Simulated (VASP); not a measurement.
# Al2O3 (R-3c) in VASP: single point with r2SCANh

Aim: the single point of Al2O3 with r2SCANh.

Program: VASP 6.6.1. These are calculated values, not measurements. Logs are shortened: lines on timing, memory, paths and dates and some standing lists are left out, and cuts for length are marked.

## Step 1: The cell of the first run

Symmetry: R-3c, No. 167, trigonal system. Conventional cell: a = 4.759 Å, b = 4.759 Å, c = 12.995 Å, α = 90.00°, β = 90.00°, γ = 120.00°. Within 2.5 Å of Al (site symmetry 3) lie 6 O at 1.86 to 1.97 Å. Within 2.9 Å of O (site symmetry 2) lie 4 Al at 1.86 to 1.97 Å and 12 O at 2.53 to 2.87 Å.

## Step 2: Single point, r2SCANh

Contents of POSCAR:

```
Al2O3
1.0
    2.3793212207      1.3737017472      4.3317945566
   -2.3793212207      1.3737017472      4.3317945566
    0.0000000000     -2.7474034945      4.3317945566
Al O
4 6
Direct
    0.3519098052      0.3519098052      0.3519098052
    0.1480901948      0.1480901948      0.1480901948
    0.6480901948      0.6480901948      0.6480901948
    0.8519098052      0.8519098052      0.8519098052
    0.5563680095      0.9436319905      0.2500000000
    0.2500000000      0.5563680095      0.9436319905
    0.9436319905      0.2500000000      0.5563680095
    0.4436319905      0.0563680095      0.7500000000
    0.7500000000      0.4436319905      0.0563680095
    0.0563680095      0.7500000000      0.4436319905
```

Contents of INCAR.step1:

```
ALGO     = Normal         # electronic algorithm
EDIFF    = 1E-5           # SCF threshold, eV
ENCUT    = 520            # plane-wave cutoff, eV
GGA      = PE             # functional
ISIF     = 2              # what is computed and relaxed
ISMEAR   = 0              # smearing method
KPAR     = 2            
LASPH    = True           # aspherical terms in the spheres
LCHARG   = False          # write CHGCAR
LREAL    = False          # projectors in reciprocal space
LWAVE    = True           # write WAVECAR
NBANDS   = 35             # bands
NELM     = 80             # most SCF steps
PREC     = Accurate       # precision mode
SIGMA    = 0.01           # smearing width, eV
```

Contents of INCAR.step2:

```
AEXX     = 0.1            # exact-exchange fraction
ALGO     = Normal         # electronic algorithm
EDIFF    = 1E-6           # SCF threshold, eV
ENCUT    = 520            # plane-wave cutoff, eV
ISIF     = 2              # what is computed and relaxed
ISMEAR   = 0              # smearing method
ISTART   = 1            
KPAR     = 2            
LASPH    = True           # aspherical terms in the spheres
LCHARG   = False          # write CHGCAR
LHFCALC  = True           # exact exchange
LMIXTAU  = True         
LREAL    = False          # projectors in reciprocal space
LWAVE    = False          # write WAVECAR
METAGGA  = R2SCAN         # meta-GGA
NBANDS   = 35             # bands
NELM     = 80             # most SCF steps
PREC     = Accurate       # precision mode
PRECFOCK = Fast         
SIGMA    = 0.01           # smearing width, eV
```

Contents of KPOINTS:

```
k-points
0
Gamma
  4 4 4
```

Potentials or basis: VASP PAW PBE potentials, release 64 (Al, O).

Started as:

```bash
cat potpaw_PBE.64/Al/POTCAR potpaw_PBE.64/O/POTCAR > POTCAR
cp INCAR.step1 INCAR
mpirun -np 2 vasp_std > vasp.out
cp INCAR.step2 INCAR
mpirun -np 2 vasp_std > vasp.out
```

OUTCAR:

```text
AEXX = 0.1
   EDIFF = 1E-6
   ENCUT = 520
   ISIF = 2
   ISMEAR = 0
   ISTART = 1
   LASPH = True
   LHFCALC = True
   LREAL = False
   METAGGA = R2SCAN
   NELM = 80
   PREC = Accurate
   PRECFOCK = Fast

 ion  position               nearest neighbor table
   1  0.352  0.352  0.352-   9 1.86   8 1.86  10 1.86   7 1.97   6 1.97   5 1.97   2 2.65   3 2.79
                             3 2.79   3 2.79   2 3.22   2 3.22   2 3.22
   2  0.148  0.148  0.148-  10 1.86   8 1.86   9 1.86   6 1.97   7 1.97   5 1.97   1 2.65   4 2.79
                             4 2.79   4 2.79   1 3.22   1 3.22   1 3.22
   3  0.648  0.648  0.648-   6 1.86   5 1.86   7 1.86  10 1.97   9 1.97   8 1.97   4 2.65   1 2.79
                             1 2.79   1 2.79   4 3.22   4 3.22   4 3.22
   4  0.852  0.852  0.852-   7 1.86   5 1.86   6 1.86   9 1.97  10 1.97   8 1.97   3 2.65   2 2.79
                             2 2.79   2 2.79   3 3.22   3 3.22   3 3.22
   5  0.556  0.944  0.250-   3 1.86   4 1.86   1 1.97   2 1.97
   6  0.250  0.556  0.944-   3 1.86   4 1.86   2 1.97   1 1.97
   7  0.944  0.250  0.556-   4 1.86   3 1.86   1 1.97   2 1.97
   8  0.444  0.056  0.750-   1 1.86   2 1.86   3 1.97   4 1.97
   9  0.750  0.444  0.056-   1 1.86   2 1.86   4 1.97   3 1.97
  10  0.056  0.750  0.444-   2 1.86   1 1.86   3 1.97   4 1.97

  LATTYP: Found a trigonal (rhomboedric) cell.
 ALAT       =     5.1295877068
 COS(alpha) =     0.5697001131

  Lattice vectors:

 A1 = (   2.3793212207,   1.3737017472,   4.3317945566)
 A2 = (  -2.3793212207,   1.3737017472,   4.3317945566)
 A3 = (   0.0000000000,  -2.7474034945,   4.3317945566)

Analysis of symmetry for initial positions (statically):
=====================================================================
 Subroutine PRICEL returns:
 Original cell was already a primitive cell.

 Routine SETGRP: Setting up the symmetry group for a
 trigonal (rhombohedral) supercell.

 Subroutine GETGRP returns: Found 12 space group operations
 (whereof  6 operations were pure point group operations)
 out of a pool of 12 trial point group operations.

The static configuration has the point symmetry S_6 .
 The point group associated with its full space group is D_3d.

Analysis of symmetry for dynamics (positions and initial velocities):
=====================================================================
 Subroutine PRICEL returns:
 Original cell was already a primitive cell.

 Routine SETGRP: Setting up the symmetry group for a
 trigonal (rhombohedral) supercell.

 Subroutine GETGRP returns: Found 12 space group operations
 (whereof  6 operations were pure point group operations)
 out of a pool of 12 trial point group operations.

The dynamic configuration has the point symmetry S_6 .
 The point group associated with its full space group is D_3d.

 Subroutine INISYM returns: Found 12 space group operations
 (whereof  6 operations are pure point group operations),
 and found     1 'primitive' translations

----------------------------------------------------------------------------------------

                                     Primitive cell

  volume of cell :      84.9502

  direct lattice vectors                    reciprocal lattice vectors
     2.379321221  1.373701747  4.331794557     0.210143967  0.121326676  0.076950402
    -2.379321221  1.373701747  4.331794557    -0.210143967  0.121326676  0.076950402
     0.000000000 -2.747403494  4.331794557     0.000000000 -0.242653352  0.076950402

  length of vectors
     5.129587707  5.129587707  5.129587707     0.254562396  0.254562396  0.254562396

  position of ions in fractional coordinates (direct lattice)
     0.351909805  0.351909805  0.351909805
     0.148090195  0.148090195  0.148090195
     0.648090195  0.648090195  0.648090195
     0.851909805  0.851909805  0.851909805
     0.556368009  0.943631991  0.250000000
     0.250000000  0.556368009  0.943631991
     0.943631991  0.250000000  0.556368009
     0.443631991  0.056368009  0.750000000
     0.750000000  0.443631991  0.056368009
     0.056368009  0.750000000  0.443631991
[... 27 lines left out ...]
     0.000000000 -0.060663338  0.019237601     0.000000000  0.000000000  0.250000000

  Length of vectors
     0.063640599  0.063640599  0.063640599

  Shift w.r.t. Gamma in fractional coordinates (k-lattice)
     0.000000000  0.000000000  0.000000000

 Subroutine IBZKPT returns following result:
 ===========================================

 Found     13 irreducible k-points:

 Following reciprocal coordinates:
            Coordinates               Weight
  0.000000  0.000000  0.000000      1.000000
  0.250000 -0.000000  0.000000      6.000000
  0.500000 -0.000000  0.000000      3.000000
  0.250000  0.250000  0.000000      6.000000
  0.500000  0.250000  0.000000     12.000000
 -0.250000  0.250000  0.000000      6.000000
  0.500000  0.500000  0.000000      3.000000
  0.250000  0.250000  0.250000      2.000000
  0.500000  0.250000  0.250000      6.000000
 -0.250000  0.250000  0.250000      6.000000
  0.500000  0.500000  0.250000      6.000000
 -0.250000  0.500000  0.250000      6.000000
  0.500000  0.500000  0.500000      1.000000
   k-points           NKPTS =     13   k-points in BZ     NKDIM =     64   number of bands    NBANDS=     35
   number of dos      NEDOS =    301   number of ions     NIONS =     10
   total plane-waves  NPLWV =  64000
   dimension x,y,z NGX =    40 NGY =   40 NGZ =   40
   dimension x,y,z NGXF=    80 NGYF=   80 NGZF=   80
   ions per type =               4   6
   NGX,Y,Z   is equivalent  to a cutoff of  12.96, 12.96, 12.96 a.u.
   NGXF,Y,Z  is equivalent  to a cutoff of  25.93, 25.93, 25.93 a.u.
 SYSTEM =  unknown system
   PREC   = accura    normal or accurate (medium, high low for compatibility)
   ISTART =      1    job   : 0-new  1-cont  2-samecut
   ICHARG =      0    charge: 1-file 2-atom 10-const
   ISPIN  =      1    spin polarized calculation?
   LNONCOLLINEAR =      F non collinear calculations
   LSORBIT =      F    spin-orbit coupling
   LASPH  =      T    aspherical Exc in radial PAW
   ENCUT  =  520.0 eV  38.22 Ry    6.18 a.u.   9.54  9.54  9.54*2*pi/ulx,y,z
   NELM   =     80;   NELMIN=  2; NELMDL=  0     # of ELM steps
   EDIFF  = 0.1E-05   stopping-criterion for ELM
   LREAL  =      F    real-space projection
   EDIFFG = 0.1E-04   stopping-criterion for IOM
   NSW    =      0    number of steps for IOM
   IBRION =     -1    ionic relax: 0-MD 1-quasi-New 2-CG
   NFREE  =      0    steps in history (QN), initial steepest desc. (CG)
   ISIF   =      2    stress and relaxation
   ISYM   =      3    0-nonsym 1-usesym 2-fastsym
   POTIM  = 0.5000    time-step for ionic-motion
   TEBEG  =    0.0;   TEEND  =   0.0 temperature during run
   PSTRESS=    0.0 pullay stress
   NELECT =      48.0000    total number of electrons
   NUPDOWN=      -1.0000    fix difference up-down
   EMIN   =  10.00;   EMAX   =-10.00  energy-range for DOS
   EFERMI =   0.00;   METHOD = LEGACY
   ISMEAR =     0;   SIGMA  =   0.01  broadening in eV -4-tet -1-fermi 0-gaus
   EFERMI_NEDOS =   21; number of points for ismear=-14 and -15
   IALGO  =     38    algorithm
   IMIX   =      1    mixing-type and parameters
     AMIX     =   0.40;   BMIX     =  1.00
     AMIX_MAG =   1.60;   BMIX_MAG =  1.00
  volume/ion in A,a.u.               =       8.50        57.33
  Fermi-wavevector in a.u.,A,eV,Ry     =   1.353423  2.557599 24.922541  1.831755
  Thomas-Fermi vector in A             =   2.480680
   LORBIT       =      0    0 simple, 1 ext, 2 COOP (PROOUT), +10 PAW based schemes
   METAGGA = R2SCAN    functional components
   LHFCALC =     T    Hartree Fock is set to
   PRECFOCK=fast      Normal, Fast or Accurate (Low or Medium for compatibility)
   ENCUT4O =  -1.0   cutoff for four orbital integrals eV
   NKREDX  =     1    reduce k-point grid by
   NKREDY  =     1    reduce k-point grid by
   NKREDZ  =     1    reduce k-point grid by
   AEXX    =    0.1000 exact exchange contribution
   HFSCREEN=    0.0000 screening length (either q_TF or 0.3 A-1)
   HFSCREENC=   0.0000 screening length for correlation (either q_TF or 0.3 A-1)
   ENCUTFOCK=  -1.0 apply spherical cutoff to Coloumb kernel
   IVDW    =     0    specifies the selected vdW correction
   LEPSILON=     F    determine dielectric tensor
   LRPA    =     F    only Hartree local field effects (RPA)
 non-spin polarized calculation
 Gauss-broadening in eV      SIGMA  =   0.01
  energy-cutoff  :      520.00
  volume of cell :       84.95
 maximum number of plane-waves:      2302
 NGX is ok and might be reduce to    40

 number of electron      48.0000013 magnetization

 Free energy of the ion-electron system (eV)
  ---------------------------------------------------
  ext. energy  EPLUGINS =         0.00000000
  ---------------------------------------------------
  free energy    TOTEN  =      -102.12541074 eV

  energy without entropy =     -102.12541074  energy(sigma->0) =     -102.12541074

 E-fermi :   5.1794     XC(G=0): -11.1462

 val. band max:        5.1250302104   @ k =   0.0000   0.0000   0.0000
 cond. band min:      13.1970438198   @ k =   0.0000   0.0000   0.0000
 fundamental gap:      8.0720136094
 Fermi energy:         5.1793506249

 k-point     1 :       0.0000    0.0000    0.0000
  band No.  band energies     occupation
      1     -15.6102      2.00000
      2     -13.2633      2.00000
      3     -12.9802      2.00000
      4     -12.9802      2.00000
      5     -12.6630      2.00000
      6     -12.6630      2.00000
[... 483 lines left out ...]
     34      19.9636      0.00000
     35      21.8242      0.00000

------------------------ aborting loop because EDIFF is reached ----------------------------------------

  FORCE on cell =-STRESS in cart. coord.  units (eV):
  Direction    XX          YY          ZZ          XY          YZ          ZX
  --------------------------------------------------------------------------------------
  -------------------------------------------------------------------------------------
  Total       -1.3113320     -1.3113320     -1.2858281      0.0000000      0.0000000      0.0000000
  in kB      -24.7319647    -24.7319647    -24.2509560      0.0000000      0.0000000      0.0000000
  external PRESSURE =     -24.5716285 kB  Pullay stress =       0.0000000 kB

 VOLUME and BASIS-vectors are now :
 -----------------------------------------------------------------------------
  energy-cutoff  :      520.00
  volume of cell :       84.95
      direct lattice vectors                 reciprocal lattice vectors
     2.379321221  1.373701747  4.331794557     0.210143967  0.121326676  0.076950402
    -2.379321221  1.373701747  4.331794557    -0.210143967  0.121326676  0.076950402
     0.000000000 -2.747403494  4.331794557     0.000000000 -0.242653352  0.076950402

 POSITION                                       TOTAL-FORCE (eV/Angst)
 -----------------------------------------------------------------------------------
      0.00000     -0.00000      4.57320         0.000000      0.000000     -0.019589
      0.00000     -0.00000      1.92449         0.000000     -0.000000      0.019589
      0.00000     -0.00000      8.42218         0.000000     -0.000000      0.019589
      0.00000     -0.00000     11.07089         0.000000      0.000000     -0.019589
     -0.92143      1.37370      7.58064        -0.019941     -0.000000      0.000000
     -0.72895     -1.48483      7.58064         0.009970     -0.017269      0.000000
      1.65037      0.11113      7.58064         0.009970      0.017269      0.000000
      0.92143     -1.37370      5.41474         0.019941      0.000000      0.000000
      0.72895      1.48483      5.41474        -0.009970      0.017269      0.000000
     -1.65037     -0.11113      5.41474        -0.009970     -0.017269      0.000000
 -----------------------------------------------------------------------------------
    total drift:                               -0.000000     -0.000000      0.000000

  FREE ENERGIE OF THE ION-ELECTRON SYSTEM (eV)
  ---------------------------------------------------
  free  energy   TOTEN  =      -102.1254107426 eV

  energy  without entropy=     -102.1254107426  energy(sigma->0) =     -102.12541074
```

Run time: 74 min. Hardware: 2 MPI ranks of Intel Xeon Platinum 8259CL at 2.50GHz (Skylake/Cascade Lake), shared host; peak memory 0.28 GiB.

Results:

| Quantity | Value |
| --- | --- |
| Free energy | -102.1254 eV |
| Pressure | -2.5 GPa |
| Largest force | 0.020 eV/Å |
| Band gap on the k mesh | 8.07 eV |

Forces in eV/Å, atoms in the order of the input:
```
Al   0.000  0.000 -0.020
Al   0.000  0.000  0.020
Al   0.000  0.000  0.020
Al   0.000  0.000 -0.020
O   -0.020  0.000  0.000
O    0.010 -0.017  0.000
O    0.010  0.017  0.000
O    0.020  0.000  0.000
O   -0.010  0.017  0.000
O   -0.010 -0.017  0.000
```

Levels at points of the mesh, in eV from the valence-band top:
| k point | band 22 | band 23 | band 24 | band 25 | band 26 | band 27 |
| --- | --- | --- | --- | --- | --- | --- |
| (0.00, 0.00, 0.00) | -0.05 | -0.05 | 0.00 | 8.07 | 11.05 | 12.94 |
| (0.50, 0.00, 0.00) | -0.98 | -0.31 | -0.31 | 11.40 | 11.40 | 11.68 |
| (0.50, 0.50, 0.00) | -0.95 | -0.80 | -0.29 | 11.53 | 11.77 | 11.89 |
| (0.50, 0.50, 0.50) | -0.41 | -0.41 | -0.41 | 10.59 | 10.59 | 13.13 |

Caveat: the PAW data sets were made with another functional, which shifts forces and pressure a little.
